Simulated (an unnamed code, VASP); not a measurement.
## Two plane-wave programs on MgO

```
CELL_PARAMETERS angstrom
2.13515 -2.13515 0.00000
2.13515 0.00000 -2.13515
12.00470 12.00470 12.00470
ATOMIC_POSITIONS crystal
Mg 0.66667 0.66667 0.02964
Mg 0.00000 0.00000 0.62251
Mg 0.33333 0.33333 0.14822
Mg 0.66667 0.66667 0.38536
Mg 0.00000 0.00000 0.26679
Mg 0.33333 0.33333 0.50394
O 0.66667 0.66667 0.20750
O 0.00000 0.00000 0.08893
O 0.33333 0.33333 0.32608
O 0.66667 0.66667 0.56322
O 0.00000 0.00000 0.44465
O 0.33333 0.33333 0.68179
```

Alike in both runs: task single point; functional PBEsol; k mesh 9 × 9 × 2; occupations gaussian, width 0.05 eV; no spin polarisation.

|  | VASP | unnamed code |
| --- | --- | --- |
| version | VASP 6.6.1 | unnamed code |
| potentials or method | VASP PAW PBE potentials, release 64 (Mg, O) | scalar-relativistic, plane waves, PAW |
| plane-wave cutoff (eV) | 520 | 420 |
| valence electrons in the cell | 48 | 96 |

```csv
,VASP,unnamed code,unnamed code less VASP
gap on the k mesh at the Fermi level (eV),none,none,-
rms of the force components (eV/Å),0.378,0.379,+0.0006
```

VASP's potentials were made for PBE, not for PBEsol. Atom by atom the forces differ by 0.006 eV/Å (rms over components). A gap of «none» marks a metal or a gap that the smearing closes. VASP's potentials hold 48 valence electrons a cell and the unnamed code's 96, so a difference there can come from the potentials and not from the codes. The unnamed code's warnings: xc potential rough in thin density.

Time and hardware:

|  | VASP | unnamed code |
| --- | --- | --- |
| wall time | not given | 9.9 s |
| run on | 1 core | 2 threads |
| processor | AMD EPYC 9R45 (Zen 5) | Intel Xeon 6975P-C (Granite Rapids) |
| launch command | `mpirun -np 1 vasp_std > vasp.out` | `dft run input.yaml --threads 2 --pin off --max-ram 5120MiB --backend cpu --events-out ev --progress --plain --runs-dir out` |

Each time is that of a single run on a shared host, so it is rough. A time includes anything else that the run computed. The unnamed code was a development build.
